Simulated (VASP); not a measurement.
Al3B2N:

```
Al B N
1.0
     3.45027   -3.56911    0.00000
     3.45027    3.56911    0.00000
     0.00000    0.00000    3.08406
Al B N
3 2 1
Direct
  0.00000 0.00000 0.00000
  0.50000 0.00000 0.50000
  0.00000 0.50000 0.50000
  0.31004 0.68996 0.00000
  0.68996 0.31004 0.00000
  0.50000 0.50000 0.00000
```

The cell was generated, and may not be a known phase.

| Item | Value |
| --- | --- |
| Program | VASP 6.6.1 |
| Task | relaxation of cell and atoms |
| Functional | PBE |
| Potentials or basis | VASP PAW PBE potentials, release 64 (Al, B, N) |
| Cutoff | 600 eV |
| k mesh | 8 × 8 × 12 |
| Occupations | gaussian, width 0.1 eV |
| Spin | no spin polarisation |

At the start: pressure -0.6 GPa; volume 12.66 Å³/atom.

**Question.** Where does the relaxation end?

**Answer.** Over 10 steps the energy falls by 5.0 meV/atom and the volume is 12.51 Å³/atom (-1.2 %); space group Cmmm (No. 65, to 0.1 Å) before and after.

The path:
```tsv
step	energy change (eV)	largest force (eV/Å)	pressure (GPa)	volume (Å³)
1	0.0000	0.0172	-0.55	75.96
2	-0.0214	0.2312	-0.57	75.47
3	-0.0258	0.3784	-0.55	75.15
4	-0.0157	0.7228	2.12	74.34
5	-0.0293	0.0213	0.33	74.87
6	-0.0300	0.0009	0.07	75.06
7	-0.0301	0.0059	-0.03	75.13
8	-0.0301	0.0214	-0.05	75.11
9	-0.0301	0.0135	-0.04	75.12
10	-0.0301	0.0047	0.03	75.07
```

Final structure:
```cif
data_structure
_symmetry_space_group_name_H-M 'P 1'
_symmetry_Int_Tables_number 1
_cell_length_a 5.0093
_cell_length_b 5.0093
_cell_length_c 2.9939
_cell_angle_alpha 90.000
_cell_angle_beta 90.000
_cell_angle_gamma 92.126
_cell_volume 75.07
loop_
_atom_site_label
_atom_site_type_symbol
_atom_site_fract_x
_atom_site_fract_y
_atom_site_fract_z
_atom_site_occupancy
Al1 Al 0.00000 0.00000 0.00000 1
Al2 Al 0.50000 0.00000 0.50000 1
Al3 Al 0.00000 0.50000 0.50000 1
B1 B 0.31189 0.68811 0.00000 1
B2 B 0.68811 0.31189 0.00000 1
N1 N 0.50000 0.50000 0.00000 1
```

Run time: the PBE cell relaxation behind this (6 atoms in its input) took 7.3 min of wall time on one MPI rank of AMD EPYC 9R45 (Zen 5). The command was `mpirun -np 1 vasp_std > vasp.out`. The host was shared, so the time is rough.
